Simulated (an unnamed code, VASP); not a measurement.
# MgZn2O3: VASP beside the unnamed code

Contents of INCAR:

```
SYSTEM = MgZn2O3
  PREC = Accurate
  ENCUT = 520
  EDIFF = 1E-6
  ISMEAR = 0
  SIGMA = 0.01
  LREAL = .False.
  LASPH = .True.
  NELM = 100
  ALGO = Normal
  ISIF = 2
  LWAVE = .False.
  LCHARG = .False.
  NBANDS = 31
```

The input KPOINTS:

```
Automatic mesh
0
Gamma
  12 12 4
  0 0 0
```

File POSCAR:

```
MgZn2O3
1.0
    3.0057061992      0.0000000000      0.0000000000
   -1.5028530996      2.6030179248      0.0000000000
    0.0000000000      0.0000000000      7.3429055976
Mg Zn O
1 2 3
Direct
    0.0000000000      0.0000000000      0.0000000000
    0.3333333333      0.6666666667      0.6682898340
    0.6666666667      0.3333333333      0.3317101660
    0.3333333333      0.6666666667      0.1613721611
    0.6666666667      0.3333333333      0.8386278389
    0.0000000000      0.0000000000      0.5000000000
```

Input for the unnamed code:

```yaml
crystal:
  lattice:
    - [3.0057061992, 0.0, 0.0]
    - [-1.5028530996, 2.6030179248, 0.0]
    - [0.0, 0.0, 7.3429055976]
  atoms:
    - { symbol: Mg, position: [0.0, 0.0, 0.0] }
    - { symbol: Zn, position: [0.3333333333, 0.6666666667, 0.668289834] }
    - { symbol: Zn, position: [0.6666666667, 0.3333333333, 0.331710166] }
    - { symbol: O, position: [0.3333333333, 0.6666666667, 0.1613721611] }
    - { symbol: O, position: [0.6666666667, 0.3333333333, 0.8386278389] }
    - { symbol: O, position: [0.0, 0.0, 0.5] }
kpoints:
  mp_grid: { grid: [12, 12, 4] }
  band_path:
    path:
      - [0.0, 0.0, 0.0]
      - [0.5, 0.0, 0.0]
      - [0.3333333333, 0.3333333333, 0.0]
      - [0.0, 0.0, 0.5]
      - [0.5, 0.0, 0.5]
      - [0.3333333333, 0.3333333333, 0.5]
    npoints: 1
hamiltonian:
  xc: lda
scf:
  occupations: { method: fixed }
  n_extra_bands: 5
output:
  forces: true
  stress: true
  eigenvalues: true
  write_density: true
  write_potential: true
  elf: true
  volumetric_format: npy
```

Alike in both runs: task single point; functional LDA; k mesh 12 × 12 × 4; no spin polarisation.

|  | VASP | unnamed code |
| --- | --- | --- |
| version | VASP 6.6.1 | unnamed code |
| potentials or method | VASP PAW LDA potentials, release 64 (Mg, Zn, O) | plane waves, PAW |
| plane-wave cutoff (eV) | 520 | 420 |
| occupations | gaussian, width 0.01 eV | fixed |
| valence electrons in the cell | 44 | 52 |

```csv
,VASP,unnamed code,unnamed code less VASP
gap on the k mesh at the Fermi level (eV),1.92,1.92,+0.002
pressure (GPa),-6.6,-6.7,-0.09
"traceless stress, the component that is largest in VASP (GPa)",-0.35,-0.32,+0.031
rms of the force components (eV/Å),0.018,0.031,+0.0129
```

LDA's correlation is that of Perdew and Zunger in VASP and of Perdew and Wang (1992) in the unnamed code. Atom by atom the forces differ by 0.031 eV/Å (rms over components). VASP's potentials hold 44 valence electrons a cell and the unnamed code's 52, so a difference there can come from the potentials and not from the codes.

Run times:

- unnamed code: 1.5 s of wall time on 4 threads of an Intel Xeon 6975P-C (Granite Rapids), started by `dft run input.yaml --threads 4 --pin off --max-ram 5529MiB --backend cpu --events-out ev --progress --plain --runs-dir out`.

Each run was timed once on a shared host, so it is rough. A run may also have computed things that aren't shown. The unnamed code was a development build. These times show the scale of the cost.
